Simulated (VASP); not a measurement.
The system is Mo2Pt.

```
Mo Pt
1.0
     4.34500    0.00000    0.00000
    -2.17250    3.76288    0.00000
     0.00000    0.00000    2.76208
Mo Pt
2 1
Direct
  0.33333 0.66667 0.50000
  0.66667 0.33333 0.50000
  0.00000 0.00000 0.00000
```

| Property | Result |
| --- | --- |
| Program | VASP 6.6.1 |
| Task | relaxation of cell and atoms |
| Functional | PBE |
| Potentials or basis | VASP PAW PBE potentials, release 64 (Mo_sv, Pt) |
| Cutoff | 600 eV |
| k mesh | 6 × 6 × 6 |
| Occupations | gaussian, width 0.1 eV |
| Spin | no spin polarisation |

At the start: pressure 14.0 GPa; volume 15.05 Å³/atom.

Task: Where does the relaxation end?

Result: Over 9 steps the energy falls by 74.5 meV/atom and the volume is 15.76 Å³/atom (+4.7 %); space group P6/mmm (No. 191, to 0.1 Å) before and after.

Step by step:
```csv
step,energy change (eV),largest force (eV/Å),pressure (GPa),volume (Å³)
1,0.0000,0.0000,14.04,45.16
2,0.4179,0.0000,-24.55,54.18
3,-0.1843,0.0000,-4.17,48.20
4,-0.1848,0.0000,-3.43,48.05
5,-0.2039,0.0000,1.85,46.94
6,-0.2234,0.0000,-0.56,47.39
7,-0.2234,0.0000,-0.50,47.38
8,-0.2231,0.0000,0.89,47.12
9,-0.2236,0.0000,0.04,47.28
```

Final structure:
```xyz
3
Lattice="4.5056 0.0000 0.0000 -2.2528 3.9020 0.0000 0.0000 0.0000 2.6891" Properties=species:S:1:pos:R:3 pbc="T T T"
Mo    0.0000    2.6013    1.3445
Mo    2.2528    1.3007    1.3445
Pt    0.0000    0.0000    0.0000
```

Caveat: the k points lie up to 0.39 Å⁻¹ apart in the final cell, too coarse for converged energies and pressures of a metal.

Timing: the PBE cell relaxation behind this (3 atoms in its input) needed 1.8 min of wall time on one MPI rank of Intel Xeon 6975P-C (Granite Rapids). Command: `mpirun -np 1 vasp_std > vasp.out`. The host was shared with other jobs, which can slow a run.
